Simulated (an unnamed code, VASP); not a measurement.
# Two plane-wave programs on ZnCd2SeS2

```xyz
6
Lattice="5.2651 0.0000 0.0000 -2.6326 4.5597 0.0000 0.0000 0.0000 5.1412" Properties=species:S:1:pos:R:3 pbc="T T T"
Zn    0.0000    0.0000    2.5706
Cd    0.0000    3.0398    0.0000
Cd    2.6326    1.5199    0.0000
Se    0.0000    0.0000    0.0000
S     0.0000    3.0398    2.5706
S     2.6326    1.5199    2.5706
```

Alike in both runs: functional PBE; k mesh 3 × 3 × 2; occupations gaussian, width 0.15 eV; no spin polarisation.

The unnamed code relaxed the structure, and its values are those at the end. VASP's run is a single point on that final structure, the one shown.

```csv
,VASP,unnamed code
version,VASP 6.6.1,unnamed code
potentials or method,"VASP PAW PBE potentials, release 64 (Zn, Cd, Se, S)","scalar-relativistic, plane waves, PAW"
plane-wave cutoff (eV),500,420
valence electrons in the cell,54,80
```

|  | VASP | unnamed code | unnamed code less VASP |
| --- | --- | --- | --- |
| gap on the k mesh at the Fermi level (eV) | none | none | - |
| pressure (GPa) | 0.5 | 0.2 | -0.28 |

A gap of «none» marks a metal or a gap that the smearing closes. VASP's potentials hold 54 valence electrons a cell and the unnamed code's 80, so a difference there can come from the potentials and not from the codes.

The k mesh is coarse, so the values compare programs but aren't converged.

Run times:

|  | unnamed code | VASP |
| --- | --- | --- |
| wall time | 36 s | not given |
| run on | 1 thread | 1 core |
| processor | Intel Xeon Platinum 8488C (Sapphire Rapids) | AMD EPYC 7R13 |
| launch command | `dft run input.yaml --threads 1 --pin off --max-ram 2560MiB --backend cpu --events-out ev --progress --plain --runs-dir out` | `mpirun -np 1 vasp_std > vasp.out` |

Each time is that of a single run on a host shared with other jobs, which can slow it. The unnamed code's time covers its whole relaxation, of 11 steps. The unnamed code was a development build.
